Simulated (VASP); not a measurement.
# Co10Si24As (a cell with a defect) in VASP: single point with PBE

Aim: the single point of Co10Si24As (a cell with a defect) with PBE.

All numbers are computed with VASP 6.6.1; they aren't measurements. Logs are shortened: lines on timing, memory, paths and dates and some standing lists are left out, and cuts for length are marked.

**1. The cell of the first run**

The cell holds a defect, 35 atoms: a = 7.581 Å, b = 7.581 Å, c = 11.371 Å, α = 60.00°, β = 60.00°, γ = 60.00°.

**2. Single point, PBE**

INCAR

```
SYSTEM = Co10Si24As
PREC     = Accurate       ! precision mode
ENCUT    = 520            ! plane-wave cutoff, eV
EDIFF    = 1E-6           ! SCF threshold, eV
ISMEAR   = 1              ! smearing method
SIGMA    = 0.1            ! smearing width, eV
LREAL    = Auto         
LASPH    = .TRUE.         ! aspherical terms in the spheres
NELM     = 120            ! most SCF steps
ALGO     = Normal         ! electronic algorithm
ISIF     = 2              ! what is computed and relaxed
LWAVE    = .FALSE.        ! write WAVECAR
LCHARG   = .FALSE.        ! write CHGCAR
GGA      = PE             ! functional
NBANDS   = 118            ! bands
GGA_COMPAT= .FALSE.
```

KPOINTS

```
Automatic mesh
0
G
  2 2 2
  0 0 0
```

POSCAR

```
Co10Si24As
1.0
    0.0000000000      5.3602887400      5.3602887400
    5.3602887400      0.0000000000      5.3602887400
    8.0404331100      8.0404331100      0.0000000000
Co Si As
10 24 1
Direct
   -0.0046524400      0.0040936300      0.0021209000
   -0.0001170300     -0.0075383600      0.3327644800
    0.0017988600      0.5009702900      0.0094979300
   -0.0073572700      0.4918598600      0.3410883600
    0.0267712500      0.5356270800      0.6849474500
    0.4993350600     -0.0032772600     -0.0005520400
    0.5013148000     -0.0050270300      0.3310733600
    0.4780976700     -0.0097090900      0.6621350200
    0.5033186000      0.4971422300     -0.0006363300
    0.4957212500      0.4950259700      0.3302811400
    0.3705651300      0.3674458000      0.2491316500
    0.1216406000      0.1292065500      0.0878240100
    0.3772904000      0.3615149400      0.5804357700
    0.1368385200      0.1136766300      0.4122094700
    0.3716041400      0.3706600600      0.9195413400
    0.1207422300      0.1439387000      0.7545267800
    0.3692191900      0.8689077400      0.2441246500
    0.1251050500      0.6255957500      0.0942572700
    0.3452697400      0.8817620700      0.5803185200
    0.1319350700      0.6278807500      0.4144350200
    0.3597341000      0.8613505600      0.9205193400
    0.1538878300      0.6442977100      0.7623197000
    0.8693605900      0.3691519000      0.2506029600
    0.6242662200      0.1249300900      0.0863767600
    0.9160243700      0.4123593900      0.6049110400
    0.6278672800      0.1229804700      0.4182394100
    0.8755695100      0.3763676400      0.9240659900
    0.5780434200      0.0887874700      0.7708278900
    0.8702128800      0.8697161500      0.2510333300
    0.6306104900      0.6198368900      0.0867438900
    0.8537816900      0.8886889800      0.5828487000
    0.6133541100      0.6398592800      0.4055971100
    0.8730742500      0.8692123900      0.9216198200
    0.6409612600      0.6288380600      0.7511776300
   -0.2381329500      0.2828999400      0.5629067400
```

Potentials or basis: VASP PAW PBE potentials, release 64 (Co, Si, As).

On the command line:

```bash
cat potpaw_PBE.64/Co/POTCAR potpaw_PBE.64/Si/POTCAR potpaw_PBE.64/As/POTCAR > POTCAR
mpirun -np 1 vasp_std > vasp.out
```

OUTCAR:

```text
SYSTEM = Co10Si24As
   PREC = Accurate
   ENCUT = 520
   EDIFF = 1E-6
   ISMEAR = 1
   LREAL = Auto
   LASPH = .TRUE.
   NELM = 120
   ISIF = 2
   GGA = PE

 ion  position               nearest neighbor table
   1  0.995  0.004  0.002-  21 2.26  24 2.30  16 2.30  27 2.31  29 2.31  33 2.34  18 2.35  12 2.35

   2  1.000  0.992  0.333-  20 2.26  12 2.28  17 2.29  26 2.30  29 2.32  31 2.33  23 2.33  14 2.34

   3  0.002  0.501  0.009-  23 2.24  33 2.28  15 2.29  30 2.30  12 2.30  22 2.32  18 2.32  27 2.35
[... 39 lines left out ...]
  23  0.869  0.369  0.251-   3 2.24  10 2.31   2 2.33   4 2.36  12 2.60  30 2.60  26 2.61  32 2.70
                            14 2.73  18 2.75  35 3.00
  24  0.624  0.125  0.086-   7 2.27   1 2.30   9 2.30   6 2.37  11 2.61  29 2.64  27 2.70  33 2.70
                            15 2.70  17 2.74
  25  0.916  0.412  0.605-  35 2.17   5 2.19  16 2.34  20 2.37  34 2.38   4 2.55
  26  0.628  0.123  0.418-   8 2.28   2 2.30  10 2.31   7 2.38  31 2.54  13 2.58  23 2.61  29 2.70
                            11 2.74  19 2.82
  27  0.876  0.376  0.924-   5 2.27   1 2.31   9 2.31   3 2.35  16 2.61  30 2.61  12 2.64  34 2.65
                            24 2.70  22 2.94
  28  0.578  0.089  0.771-   6 2.16  35 2.23   8 2.25  21 2.39  31 2.62  13 2.64  15 2.74  33 2.82

  29  0.870  0.870  0.251-   7 2.28   1 2.31   2 2.32   4 2.34  18 2.57  32 2.61  24 2.64  26 2.70
                            20 2.72  12 2.74
  30  0.631  0.620  0.087-  10 2.26   3 2.30   6 2.33   9 2.36  23 2.60  17 2.60  27 2.61  33 2.64
                            11 2.75  21 2.79
  31  0.854  0.889  0.583-   5 2.27   2 2.33   8 2.33  26 2.54  34 2.54  28 2.62  35 2.62  14 2.73
                            20 2.76  22 3.07
  32  0.613  0.640  0.406-   7 2.20  10 2.33   4 2.36  35 2.43  17 2.61  29 2.61  23 2.70  19 2.71
                            13 2.76
  33  0.873  0.869  0.922-   3 2.28   6 2.31   1 2.34  22 2.51  30 2.64  24 2.70  18 2.74  16 2.80
                            28 2.82
  34  0.641  0.629  0.751-   8 2.27   9 2.31  25 2.38   5 2.43  31 2.54  21 2.63  27 2.65  15 2.83
                            19 2.97
  35  0.762  0.283  0.563-  25 2.17  28 2.23  32 2.43   4 2.51  14 2.52  13 2.59  31 2.62  23 3.00

  LATTYP: Found a face centered orthorhombic cell.
 ALAT       =     7.5805930343
 B/A-ratio  =     1.7320508076
 C/A-ratio  =     2.4494897428

  Lattice vectors:

 A1 = (   8.0404331100,   8.0404331100,   0.0000000000)
 A2 = (   2.6801443700,   8.0404331100,  -5.3602887400)
 A3 = (   0.0000000000,   5.3602887400,   5.3602887400)

Analysis of symmetry for initial positions (statically):
=====================================================================
 Subroutine PRICEL returns:
 Original cell was already a primitive cell.

 Routine SETGRP: Setting up the symmetry group for a
 face centered orthorhombic supercell.

 Subroutine GETGRP returns: Found  1 space group operations
 (whereof  1 operations were pure point group operations)
 out of a pool of  8 trial point group operations.

The static configuration has the point symmetry C_1 .

Analysis of symmetry for dynamics (positions and initial velocities):
=====================================================================
 Subroutine PRICEL returns:
 Original cell was already a primitive cell.

 Routine SETGRP: Setting up the symmetry group for a
 face centered orthorhombic supercell.

 Subroutine GETGRP returns: Found  1 space group operations
 (whereof  1 operations were pure point group operations)
 out of a pool of  8 trial point group operations.

The dynamic configuration has the point symmetry C_1 .

 Subroutine INISYM returns: Found  1 space group operations
 (whereof  1 operations are pure point group operations),
 and found     1 'primitive' translations

----------------------------------------------------------------------------------------

                                     Primitive cell

  volume of cell :     462.0466

  direct lattice vectors                    reciprocal lattice vectors
     0.000000000  5.360288740  5.360288740    -0.093278557  0.093278557  0.093278557
     5.360288740  0.000000000  5.360288740     0.093278557 -0.093278557  0.093278557
     8.040433110  8.040433110  0.000000000     0.062185705  0.062185705 -0.062185705

  length of vectors
     7.580593034  7.580593034 11.370889552     0.161563200  0.161563200  0.107708800

  position of ions in fractional coordinates (direct lattice)
     0.995347560  0.004093630  0.002120900
     0.999882970  0.992461640  0.332764480
     0.001798860  0.500970290  0.009497930
     0.992642730  0.491859860  0.341088360
     0.026771250  0.535627080  0.684947450
     0.499335060  0.996722740  0.999447960
[... 27 lines left out ...]
     0.640961260  0.628838060  0.751177630
     0.761867050  0.282899940  0.562906740

  ion indices of the primitive-cell ions
   primitive index   ion index
                 1           1
                 2           2
                 3           3
                 4           4
                 5           5
                 6           6
[... 27 lines left out ...]
                34          34
                35          35

----------------------------------------------------------------------------------------

 KPOINTS: Automatic mesh

Automatic generation of k-mesh.
 Grid dimensions read from file:
 generate k-points for:    2    2    2

 Generating k-lattice:

  Cartesian coordinates                     Fractional coordinates (reciprocal lattice)
    -0.046639279  0.046639279  0.046639279     0.500000000  0.000000000  0.000000000
     0.046639279 -0.046639279  0.046639279     0.000000000  0.500000000  0.000000000
     0.031092852  0.031092852 -0.031092852     0.000000000  0.000000000  0.500000000

  Length of vectors
     0.080781600  0.080781600  0.053854400

  Shift w.r.t. Gamma in fractional coordinates (k-lattice)
     0.000000000  0.000000000  0.000000000

 Subroutine IBZKPT returns following result:
 ===========================================

 Found      8 irreducible k-points:

 Following reciprocal coordinates:
            Coordinates               Weight
  0.000000  0.000000  0.000000      1.000000
  0.500000  0.000000  0.000000      1.000000
  0.000000  0.500000  0.000000      1.000000
  0.000000  0.500000  0.500000      1.000000
  0.500000  0.000000  0.500000      1.000000
  0.500000  0.500000  0.000000      1.000000
  0.000000  0.000000  0.500000      1.000000
  0.500000  0.500000  0.500000      1.000000
   k-points           NKPTS =      8   k-points in BZ     NKDIM =      8   number of bands    NBANDS=    118
   number of dos      NEDOS =    301   number of ions     NIONS =     35
   total plane-waves  NPLWV = 282240
   dimension x,y,z NGX =    56 NGY =   56 NGZ =   90
   dimension x,y,z NGXF=   112 NGYF=  112 NGZF=  180
   ions per type =              10  24   1
   NGX,Y,Z   is equivalent  to a cutoff of  12.28, 12.28, 13.16 a.u.
   NGXF,Y,Z  is equivalent  to a cutoff of  24.56, 24.56, 26.32 a.u.
 SYSTEM =  Co10Si24As
   PREC   = accura    normal or accurate (medium, high low for compatibility)
   ISTART =      0    job   : 0-new  1-cont  2-samecut
   ICHARG =      2    charge: 1-file 2-atom 10-const
   ISPIN  =      1    spin polarized calculation?
   LNONCOLLINEAR =      F non collinear calculations
   LSORBIT =      F    spin-orbit coupling
   LASPH  =      T    aspherical Exc in radial PAW
   ENCUT  =  520.0 eV  38.22 Ry    6.18 a.u.  14.09 14.09 21.14*2*pi/ulx,y,z
   NELM   =    120;   NELMIN=  2; NELMDL= -5     # of ELM steps
   EDIFF  = 0.1E-05   stopping-criterion for ELM
   LREAL  =      T    real-space projection
   EDIFFG = 0.1E-04   stopping-criterion for IOM
   NSW    =      0    number of steps for IOM
   IBRION =     -1    ionic relax: 0-MD 1-quasi-New 2-CG
   NFREE  =      0    steps in history (QN), initial steepest desc. (CG)
   ISIF   =      2    stress and relaxation
   ISYM   =      2    0-nonsym 1-usesym 2-fastsym
   POTIM  = 0.5000    time-step for ionic-motion
   TEBEG  =    0.0;   TEEND  =   0.0 temperature during run
   PSTRESS=    0.0 pullay stress
   NELECT =     191.0000    total number of electrons
   NUPDOWN=      -1.0000    fix difference up-down
   EMIN   =  10.00;   EMAX   =-10.00  energy-range for DOS
   EFERMI =   0.00;   METHOD = LEGACY
   ISMEAR =     1;   SIGMA  =   0.10  broadening in eV -4-tet -1-fermi 0-gaus
   EFERMI_NEDOS =   21; number of points for ismear=-14 and -15
   IALGO  =     38    algorithm
   IMIX   =      4    mixing-type and parameters
     AMIX     =   0.40;   BMIX     =  1.00
     AMIX_MAG =   1.60;   BMIX_MAG =  1.00
  volume/ion in A,a.u.               =      13.20        89.09
  Fermi-wavevector in a.u.,A,eV,Ry     =   1.219525  2.304568 20.235143  1.487241
  Thomas-Fermi vector in A             =   2.354774
   LORBIT       =      0    0 simple, 1 ext, 2 COOP (PROOUT), +10 PAW based schemes
   GGA     = PE    functional components
   LHFCALC =     F    Hartree Fock is set to
   AEXX    =    0.0000 exact exchange contribution
   IVDW    =     0    specifies the selected vdW correction
   LEPSILON=     F    determine dielectric tensor
   LRPA    =     F    only Hartree local field effects (RPA)
 non-spin polarized calculation
 Methfessel and Paxton  Order N= 1 SIGMA  =   0.10
  energy-cutoff  :      520.00
  volume of cell :      462.05
 maximum number of plane-waves:     12473
   NGX = 29   NGY = 29   NGZ = 43

 number of electron     190.9999996 magnetization

 Free energy of the ion-electron system (eV)
  ---------------------------------------------------
  ext. energy  EPLUGINS =         0.00000000
  ---------------------------------------------------
  free energy    TOTEN  =      -213.25681419 eV

  energy without entropy =     -213.24767467  energy(sigma->0) =     -213.25376769

 E-fermi :  10.0893     XC(G=0): -11.5805

 val. band max:       10.0771845913   @ k =   0.5000   0.5000   0.0000
 cond. band min:      10.1069250229   @ k =   0.0000   0.5000   0.5000
 fundamental gap:      0.0297404315
 Fermi energy:        10.0892662630

 k-point     1 :       0.0000    0.0000    0.0000
  band No.  band energies     occupation
      1      -4.4715      2.00000
      2      -2.7323      2.00000
      3      -1.8279      2.00000
      4      -1.2790      2.00000
      5      -0.8834      2.00000
      6      -0.2027      2.00000
[... 869 lines left out ...]
    106      11.9417     -0.00000
    107      12.0322     -0.00000
 [bands above 107 left out]

------------------------ aborting loop because EDIFF is reached ----------------------------------------

  FORCE on cell =-STRESS in cart. coord.  units (eV):
  Direction    XX          YY          ZZ          XY          YZ          ZX
  --------------------------------------------------------------------------------------
  -------------------------------------------------------------------------------------
  Total       15.7262800     17.4711333     23.6901142     -1.4306168      0.7868068     -0.1273597
  in kB       54.5319186     60.5823132     82.1470418     -4.9607587      2.7283048     -0.4416283
  external PRESSURE =      65.7537579 kB  Pullay stress =       0.0000000 kB

 VOLUME and BASIS-vectors are now :
 -----------------------------------------------------------------------------
  energy-cutoff  :      520.00
  volume of cell :      462.05
      direct lattice vectors                 reciprocal lattice vectors
     0.000000000  5.360288740  5.360288740    -0.093278557  0.093278557  0.093278557
     5.360288740  0.000000000  5.360288740     0.093278557 -0.093278557  0.093278557
     8.040433110  8.040433110  0.000000000     0.062185705  0.062185705 -0.062185705

 POSITION                                       TOTAL-FORCE (eV/Angst)
 -----------------------------------------------------------------------------------
      0.03900      5.35240      5.35729        -0.167506     -0.222716     -0.043131
      7.99545      8.03523     10.67954         0.221948      0.235897     -0.082041
      2.76171      0.08601      2.69499        -0.162251     -0.180053      0.160863
      5.37901      8.06335      7.95736         0.416884      0.510561     -0.255036
      8.37839      5.65078      3.01462        -0.376827     -0.338689      0.002537
     13.37872     10.71257      8.01930        -0.122001     -0.155892      0.145621
[... 27 lines left out ...]
      9.41055      9.47553      6.80649         0.213335      0.002588     -0.752680
      6.04244      8.60984      5.60025        -0.156979     -0.256637      0.163951
 -----------------------------------------------------------------------------------
    total drift:                               -0.007600     -0.000373     -0.002803

  FREE ENERGIE OF THE ION-ELECTRON SYSTEM (eV)
  ---------------------------------------------------
  free  energy   TOTEN  =      -213.2568141908 eV

  energy  without entropy=     -213.2476746746  energy(sigma->0) =     -213.25376769
```

It took 31 min on 1 thread of AMD EPYC 7R43 (Zen 3), shared host; peak memory 0.71 GiB.

What came out:

- Free energy: -213.2568 eV
- Pressure: 6.6 GPa
- Largest force: 1.130 eV/Å
- Band gap on the k mesh: zero (an odd number of electrons rules out a gap without spin polarisation)

Forces in eV/Å, atoms in the order of the input:
```
Co  -0.168 -0.223 -0.043
Co   0.222  0.236 -0.082
Co  -0.162 -0.180  0.161
Co   0.417  0.511 -0.255
Co  -0.377 -0.339  0.003
Co  -0.122 -0.156  0.146
Co   0.389  0.108 -0.188
Co   0.099  0.329 -0.181
Co  -0.280 -0.117 -0.080
Co   0.252  0.077 -0.100
Si   0.099  0.223  0.345
Si  -0.333 -0.153 -0.177
Si   0.313 -0.368  0.452
Si  -0.659 -0.298 -0.077
Si   0.047  0.427  0.382
Si   0.026  0.205 -0.832
Si   0.227  0.274  0.312
Si  -0.266 -0.280 -0.273
Si  -0.002  0.305  0.115
Si  -0.066 -0.247  0.168
Si   0.272  0.320 -0.134
Si  -0.239 -0.298  0.044
Si   0.012  0.114  0.201
Si  -0.217 -0.201 -0.099
Si   0.226  0.176  0.605
Si  -0.701 -0.777 -0.249
Si   0.402  0.307  0.013
Si   0.641  0.806 -0.464
Si   0.160  0.139  0.353
Si  -0.146 -0.409 -0.163
Si  -0.356  0.385  0.430
Si  -0.112 -0.561 -0.109
Si   0.346 -0.080  0.367
Si   0.213  0.003 -0.753
As  -0.157 -0.257  0.164
```

Levels at points of the mesh, in eV from the Fermi level:
| k point | band 93 | band 94 | band 95 | band 96 | band 97 | band 98 |
| --- | --- | --- | --- | --- | --- | --- |
| (0.00, 0.00, 0.00) | -0.55 | -0.46 | -0.25 | -0.02 | 0.21 | 0.66 |
| (0.50, 0.00, 0.00) | -0.50 | -0.32 | -0.28 | 0.13 | 0.35 | 0.39 |
| (0.00, 0.50, 0.00) | -0.52 | -0.34 | -0.26 | 0.17 | 0.31 | 0.40 |
| (0.00, 0.50, 0.50) | -0.41 | -0.39 | -0.16 | 0.02 | 0.16 | 0.29 |
| (0.50, 0.00, 0.50) | -0.45 | -0.35 | -0.11 | 0.04 | 0.13 | 0.27 |
| (0.50, 0.50, 0.00) | -0.46 | -0.31 | -0.19 | -0.01 | 0.05 | 0.20 |
| (0.00, 0.00, 0.50) | -0.59 | -0.36 | -0.21 | -0.06 | 0.04 | 0.50 |
| (0.50, 0.50, 0.50) | -0.49 | -0.28 | -0.14 | -0.03 | 0.03 | 0.15 |

Caveat: the k points lie up to 0.51 Å⁻¹ apart, too coarse for converged energies and pressures of a metal; an odd number of electrons without spin polarisation forces a metal; a magnetic or distorted state may lie lower.

The gap in the log of VASP goes by the Fermi energy; the results here count the filled bands.